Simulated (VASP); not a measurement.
# Ta2SiO3 (Amm2) in VASP: single point with PBE

Aim: the single point of Ta2SiO3 with PBE.

Program: VASP 6.6.1. These are calculated values, not measurements. Logs are shortened: lines on timing, memory, paths and dates and some standing lists are left out, and cuts for length are marked.

## (1) The cell of the first run

It takes space group Amm2 (No. 38, orthorhombic). Conventional cell: a = 3.022 Å, b = 6.799 Å, c = 8.273 Å, α = 90.00°, β = 90.00°, γ = 90.00°. Within 2.8 Å of Ta (site symmetry mm2) lie 4 O at 2.12 to 2.14 Å and 2 Si at 2.52 Å. Within 2.7 Å of Ta (site symmetry mm2) lie 5 O at 2.02 to 2.09 Å and 1 Si at 2.64 Å. Within 3.3 Å of Si (site symmetry mm2) lie 3 Ta at 2.52 to 2.64 Å and 8 O at 2.98 to 3.22 Å and 2 Si at 3.02 Å. O (site symmetry m) has 3 Ta at 2.02 to 2.12 Å and 1 O at 2.57 Å within 2.7 Å. Within 2.8 Å of O (site symmetry mm2) lie 3 Ta at 2.09 to 2.14 Å.

## (2) Single point, PBE

INCAR

```
PREC     = Accurate       # precision mode
ENCUT    = 600            # plane-wave cutoff, eV
EDIFF    = 1E-6           # SCF threshold, eV
ISMEAR   = 0              # smearing method
SIGMA    = 0.15           # smearing width, eV
LREAL    = F              # projectors in reciprocal space
LASPH    = T              # aspherical terms in the spheres
NELM     = 120            # most SCF steps
ALGO     = Normal         # electronic algorithm
ISIF     = 2              # what is computed and relaxed
LWAVE    = F              # write WAVECAR
LCHARG   = T              # write CHGCAR
GGA      = PE             # functional
LELF     = T              # ELF
LVHAR    = T            
NBANDS   = 31             # bands
GGA_COMPAT= F
```

KPOINTS

```
regular mesh
0
Gamma
  4 3 3
```

POSCAR

```
Ta2SiO3
1.0
    3.0220384855      0.0000000000      0.0000000000
    0.0000000000      3.3996180631      4.1366850156
    0.0000000000     -3.3996180631      4.1366850156
Ta Si O
2 1 3
Direct
    0.5000000000      0.4712742413      0.4712742413
    0.0000000000      0.0348765527      0.0348765527
    0.0000000000      0.7154738369      0.7154738369
    0.5000000000      0.7965714232      0.1738776429
    0.5000000000      0.1738776429      0.7965714232
    0.0000000000      0.2879263030      0.2879263030
```

Potentials or basis: VASP PAW PBE potentials, release 64 (Ta_pv, Si, O).

Launch:

```sh
$ cat potpaw_PBE.64/Ta_pv/POTCAR potpaw_PBE.64/Si/POTCAR potpaw_PBE.64/O/POTCAR > POTCAR
$ mpirun -np 1 vasp_std > vasp.out
```

OUTCAR:

```text
PREC = Accurate
   ENCUT = 600
   EDIFF = 1E-6
   ISMEAR = 0
   LREAL = F
   LASPH = T
   NELM = 120
   ISIF = 2
   GGA = PE

 ion  position               nearest neighbor table
   1  0.500  0.471  0.471-   4 2.12   5 2.12   6 2.14   6 2.14   3 2.52   3 2.52
   2  0.000  0.035  0.035-   4 2.02   5 2.02   4 2.02   5 2.02   6 2.09   3 2.64
   3  0.000  0.715  0.715-   1 2.52   1 2.52   2 2.64
   4  0.500  0.797  0.174-   2 2.02   2 2.02   1 2.12
   5  0.500  0.174  0.797-   2 2.02   2 2.02   1 2.12
   6  0.000  0.288  0.288-   2 2.09   1 2.14   1 2.14

  LATTYP: Found a base centered orthorhombic cell.
 ALAT       =     6.7992361262
 B/A-ratio  =     1.2168087529
 C/A-ratio  =     0.4444673533

  Lattice vectors:

 A1 = (   0.0000000000,   3.3996180631,  -4.1366850156)
 A2 = (   0.0000000000,   3.3996180631,   4.1366850156)
 A3 = (   3.0220384855,   0.0000000000,   0.0000000000)

Analysis of symmetry for initial positions (statically):
=====================================================================
 Subroutine PRICEL returns:
 Original cell was already a primitive cell.

 Routine SETGRP: Setting up the symmetry group for a
 base centered orthorhombic supercell.

 Subroutine GETGRP returns: Found  4 space group operations
 (whereof  4 operations were pure point group operations)
 out of a pool of  8 trial point group operations.

The static configuration has the point symmetry C_2v.

Analysis of symmetry for dynamics (positions and initial velocities):
=====================================================================
 Subroutine PRICEL returns:
 Original cell was already a primitive cell.

 Routine SETGRP: Setting up the symmetry group for a
 base centered orthorhombic supercell.

 Subroutine GETGRP returns: Found  4 space group operations
 (whereof  4 operations were pure point group operations)
 out of a pool of  8 trial point group operations.

The dynamic configuration has the point symmetry C_2v.

 Subroutine INISYM returns: Found  4 space group operations
 (whereof  4 operations are pure point group operations),
 and found     1 'primitive' translations

----------------------------------------------------------------------------------------

                                     Primitive cell

  volume of cell :      84.9988

  direct lattice vectors                    reciprocal lattice vectors
     3.022038485  0.000000000  0.000000000     0.330902470  0.000000000  0.000000000
     0.000000000  3.399618063  4.136685016     0.000000000  0.147075345  0.120869730
     0.000000000 -3.399618063  4.136685016     0.000000000 -0.147075345  0.120869730

  length of vectors
     3.022038485  5.354396875  5.354396875     0.330902470  0.190369768  0.190369768

  position of ions in fractional coordinates (direct lattice)
     0.500000000  0.471274241  0.471274241
     0.000000000  0.034876553  0.034876553
     0.000000000  0.715473837  0.715473837
     0.500000000  0.796571423  0.173877643
     0.500000000  0.173877643  0.796571423
     0.000000000  0.287926303  0.287926303

  ion indices of the primitive-cell ions
   primitive index   ion index
                 1           1
                 2           2
                 3           3
                 4           4
                 5           5
                 6           6

----------------------------------------------------------------------------------------

 KPOINTS: regular mesh

Automatic generation of k-mesh.
 Grid dimensions read from file:
 generate k-points for:    4    3    3

 Generating k-lattice:

  Cartesian coordinates                     Fractional coordinates (reciprocal lattice)
     0.082725618  0.000000000  0.000000000     0.250000000  0.000000000  0.000000000
     0.000000000  0.049025115  0.040289910     0.000000000  0.333333333 -0.000000000
     0.000000000 -0.049025115  0.040289910     0.000000000 -0.000000000  0.333333333

  Length of vectors
     0.082725618  0.063456589  0.063456589

  Shift w.r.t. Gamma in fractional coordinates (k-lattice)
     0.000000000  0.000000000  0.000000000

 Subroutine IBZKPT returns following result:
 ===========================================

 Found     12 irreducible k-points:

 Following reciprocal coordinates:
            Coordinates               Weight
  0.000000  0.000000  0.000000      1.000000
  0.250000  0.000000  0.000000      2.000000
  0.500000  0.000000  0.000000      1.000000
  0.000000  0.333333 -0.000000      4.000000
  0.250000  0.333333 -0.000000      8.000000
  0.500000  0.333333 -0.000000      4.000000
  0.000000  0.333333  0.333333      2.000000
  0.250000  0.333333  0.333333      4.000000
  0.500000  0.333333  0.333333      2.000000
  0.000000 -0.333333  0.333333      2.000000
  0.250000 -0.333333  0.333333      4.000000
  0.500000 -0.333333  0.333333      2.000000
   k-points           NKPTS =     12   k-points in BZ     NKDIM =     12   number of bands    NBANDS=     31
   number of dos      NEDOS =    301   number of ions     NIONS =      6
   total plane-waves  NPLWV =  55296
   dimension x,y,z NGX =    24 NGY =   48 NGZ =   48
   dimension x,y,z NGXF=    48 NGYF=   96 NGZF=   96
   ions per type =               2   1   3
   NGX,Y,Z   is equivalent  to a cutoff of  13.20, 14.90, 14.90 a.u.
   NGXF,Y,Z  is equivalent  to a cutoff of  26.41, 29.81, 29.81 a.u.
 SYSTEM =  unknown system
   PREC   = accura    normal or accurate (medium, high low for compatibility)
   ISTART =      0    job   : 0-new  1-cont  2-samecut
   ICHARG =      2    charge: 1-file 2-atom 10-const
   ISPIN  =      1    spin polarized calculation?
   LNONCOLLINEAR =      F non collinear calculations
   LSORBIT =      F    spin-orbit coupling
   LASPH  =      T    aspherical Exc in radial PAW
   ENCUT  =  600.0 eV  44.10 Ry    6.64 a.u.   6.04 10.69 10.69*2*pi/ulx,y,z
   NELM   =    120;   NELMIN=  2; NELMDL= -5     # of ELM steps
   EDIFF  = 0.1E-05   stopping-criterion for ELM
   LREAL  =      F    real-space projection
   EDIFFG = 0.1E-04   stopping-criterion for IOM
   NSW    =      0    number of steps for IOM
   IBRION =     -1    ionic relax: 0-MD 1-quasi-New 2-CG
   NFREE  =      0    steps in history (QN), initial steepest desc. (CG)
   ISIF   =      2    stress and relaxation
   ISYM   =      2    0-nonsym 1-usesym 2-fastsym
   POTIM  = 0.5000    time-step for ionic-motion
   TEBEG  =    0.0;   TEEND  =   0.0 temperature during run
   PSTRESS=    0.0 pullay stress
   NELECT =      44.0000    total number of electrons
   NUPDOWN=      -1.0000    fix difference up-down
   EMIN   =  10.00;   EMAX   =-10.00  energy-range for DOS
   EFERMI =   0.00;   METHOD = LEGACY
   ISMEAR =     0;   SIGMA  =   0.15  broadening in eV -4-tet -1-fermi 0-gaus
   EFERMI_NEDOS =   21; number of points for ismear=-14 and -15
   IALGO  =     38    algorithm
   IMIX   =      4    mixing-type and parameters
     AMIX     =   0.40;   BMIX     =  1.00
     AMIX_MAG =   1.60;   BMIX_MAG =  1.00
  volume/ion in A,a.u.               =      14.17        95.60
  Fermi-wavevector in a.u.,A,eV,Ry     =   1.314483  2.484012 23.509027  1.727865
  Thomas-Fermi vector in A             =   2.444732
   LORBIT       =      0    0 simple, 1 ext, 2 COOP (PROOUT), +10 PAW based schemes
   GGA     = PE    functional components
   LHFCALC =     F    Hartree Fock is set to
   AEXX    =    0.0000 exact exchange contribution
   IVDW    =     0    specifies the selected vdW correction
   LEPSILON=     F    determine dielectric tensor
   LRPA    =     F    only Hartree local field effects (RPA)
 non-spin polarized calculation
 Gauss-broadening in eV      SIGMA  =   0.15
  energy-cutoff  :      600.00
  volume of cell :       85.00
 maximum number of plane-waves:      2854
   NGX = 13   NGY = 21   NGZ = 21

 number of electron      43.9999995 magnetization

 Free energy of the ion-electron system (eV)
  ---------------------------------------------------
  ext. energy  EPLUGINS =         0.00000000
  ---------------------------------------------------
  free energy    TOTEN  =       -53.58207718 eV

  energy without entropy =      -53.55816517  energy(sigma->0) =      -53.57012117

 E-fermi :   5.5099     XC(G=0): -10.9523

 val. band max:        5.4126929225   @ k =   0.5000  -0.3333   0.3333
 cond. band min:       5.5115833713   @ k =   0.0000   0.0000   0.0000
 fundamental gap:      0.0988904488
 Fermi energy:         5.5099281976

 k-point     1 :       0.0000    0.0000    0.0000
  band No.  band energies     occupation
      1     -31.1774      2.00000
      2     -30.9102      2.00000
      3     -30.8901      2.00000
      4     -30.1936      2.00000
      5     -29.8338      2.00000
      6     -29.5268      2.00000
[... 23 lines left out ...]
     30       9.3752      0.00000
     31      10.8627      0.00000

 k-point     2 :       0.2500    0.0000    0.0000
  band No.  band energies     occupation
      1     -31.2604      2.00000
      2     -31.1027      2.00000
      3     -30.8569      2.00000
      4     -30.1730      2.00000
      5     -29.8108      2.00000
      6     -29.7733      2.00000
[... 23 lines left out ...]
     30      10.3948      0.00000
     31      11.1429      0.00000

 k-point     3 :       0.5000    0.0000    0.0000
  band No.  band energies     occupation
      1     -31.5856      2.00000
      2     -31.0259      2.00000
      3     -30.8267      2.00000
      4     -30.1529      2.00000
      5     -30.0515      2.00000
      6     -29.7437      2.00000
[... 23 lines left out ...]
     30      10.1843      0.00000
     31      11.3901      0.00000

 k-point     4 :       0.0000    0.3333   -0.0000
  band No.  band energies     occupation
      1     -31.1725      2.00000
      2     -30.9102      2.00000
      3     -30.8909      2.00000
      4     -30.2000      2.00000
      5     -29.8339      2.00000
      6     -29.5269      2.00000
[... 23 lines left out ...]
     30      10.4559      0.00000
     31      11.3591      0.00000

 k-point     5 :       0.2500    0.3333   -0.0000
  band No.  band energies     occupation
      1     -31.2618      2.00000
      2     -31.1003      2.00000
      3     -30.8574      2.00000
      4     -30.1745      2.00000
      5     -29.8107      2.00000
      6     -29.7732      2.00000
[... 23 lines left out ...]
     30      10.1274      0.00000
     31      10.6498      0.00000

 k-point     6 :       0.5000    0.3333   -0.0000
  band No.  band energies     occupation
      1     -31.5874      2.00000
      2     -31.0263      2.00000
      3     -30.8271      2.00000
      4     -30.1500      2.00000
      5     -30.0507      2.00000
      6     -29.7438      2.00000
[... 23 lines left out ...]
     30      10.0650      0.00000
     31      11.5360      0.00000

 k-point     7 :       0.0000    0.3333    0.3333
  band No.  band energies     occupation
      1     -31.1780      2.00000
      2     -30.9102      2.00000
      3     -30.8908      2.00000
      4     -30.1934      2.00000
      5     -29.8341      2.00000
      6     -29.5268      2.00000
[... 23 lines left out ...]
     30       9.7004      0.00000
     31      11.7387      0.00000

 k-point     8 :       0.2500    0.3333    0.3333
  band No.  band energies     occupation
      1     -31.2603      2.00000
      2     -31.1032      2.00000
      3     -30.8576      2.00000
      4     -30.1730      2.00000
      5     -29.8106      2.00000
      6     -29.7735      2.00000
[... 23 lines left out ...]
     30      10.4693      0.00000
     31      11.0021      0.00000

 k-point     9 :       0.5000    0.3333    0.3333
  band No.  band energies     occupation
      1     -31.5855      2.00000
      2     -31.0261      2.00000
      3     -30.8275      2.00000
      4     -30.1531      2.00000
      5     -30.0509      2.00000
      6     -29.7439      2.00000
[... 23 lines left out ...]
     30      10.4755      0.00000
     31      10.6893      0.00000

 k-point    10 :       0.0000   -0.3333    0.3333
  band No.  band energies     occupation
      1     -31.1729      2.00000
      2     -30.9101      2.00000
      3     -30.8914      2.00000
      4     -30.1999      2.00000
      5     -29.8338      2.00000
      6     -29.5269      2.00000
[... 23 lines left out ...]
     30       9.8614      0.00000
     31      11.3603      0.00000

 k-point    11 :       0.2500   -0.3333    0.3333
  band No.  band energies     occupation
      1     -31.2618      2.00000
      2     -31.1005      2.00000
      3     -30.8578      2.00000
      4     -30.1745      2.00000
      5     -29.8105      2.00000
      6     -29.7733      2.00000
[... 23 lines left out ...]
     30      10.1480      0.00000
     31      11.0982      0.00000

 k-point    12 :       0.5000   -0.3333    0.3333
  band No.  band energies     occupation
      1     -31.5874      2.00000
      2     -31.0264      2.00000
      3     -30.8274      2.00000
      4     -30.1501      2.00000
      5     -30.0505      2.00000
      6     -29.7439      2.00000
[... 23 lines left out ...]
     30       9.9674      0.00000
     31      11.3374      0.00000

------------------------ aborting loop because EDIFF is reached ----------------------------------------

  FORCE on cell =-STRESS in cart. coord.  units (eV):
  Direction    XX          YY          ZZ          XY          YZ          ZX
  --------------------------------------------------------------------------------------
  -------------------------------------------------------------------------------------
  Total        0.1848390      0.1501096      0.0998497      0.0000000      0.0000000      0.0000000
  in kB        3.4841089      2.8294796      1.8821091      0.0000000      0.0000000      0.0000000
  external PRESSURE =       2.7318992 kB  Pullay stress =       0.0000000 kB

 VOLUME and BASIS-vectors are now :
 -----------------------------------------------------------------------------
  energy-cutoff  :      600.00
  volume of cell :       85.00
      direct lattice vectors                 reciprocal lattice vectors
     3.022038485  0.000000000  0.000000000     0.330902470  0.000000000  0.000000000
     0.000000000  3.399618063  4.136685016     0.000000000  0.147075345  0.120869730
     0.000000000 -3.399618063  4.136685016     0.000000000 -0.147075345  0.120869730

 POSITION                                       TOTAL-FORCE (eV/Angst)
 -----------------------------------------------------------------------------------
      1.51102      0.00000      3.89903         0.000000     -0.000000      0.021263
      0.00000      0.00000      0.28855         0.000000     -0.000000     -0.000998
      0.00000      0.00000      5.91938         0.000000     -0.000000      0.015388
      1.51102      2.11692      4.01444         0.000000     -0.057244     -0.020509
      1.51102     -2.11692      4.01444         0.000000      0.057244     -0.020509
      0.00000      0.00000      2.38212         0.000000     -0.000000      0.005365
 -----------------------------------------------------------------------------------
    total drift:                                0.000000      0.000000      0.000268

  FREE ENERGIE OF THE ION-ELECTRON SYSTEM (eV)
  ---------------------------------------------------
  free  energy   TOTEN  =       -53.5820771757 eV

  energy  without entropy=      -53.5581651683  energy(sigma->0) =      -53.57012117
```

Run time: 52 s. Hardware: 1 thread of Intel Xeon 8481C, shared host; peak memory 0.24 GiB.

What came out:

```
Free energy            : -53.5821 eV
Pressure               : 0.3 GPa
Largest force          : 0.061 eV/Å
Band gap on the k mesh : zero (bands 22 and 23 overlap by 0.27 eV)
```

Forces in eV/Å, atoms in the order of the input:
```
Ta   0.000  0.000  0.021
Ta   0.000  0.000 -0.001
Si   0.000  0.000  0.015
O    0.000 -0.057 -0.021
O    0.000  0.057 -0.021
O    0.000  0.000  0.005
```

Caveat: the k points lie up to 0.52 Å⁻¹ apart; spin-orbit coupling is left out, which moves the levels of the heavy elements.

The gap in the log of VASP goes by the Fermi energy; the results here count the filled bands.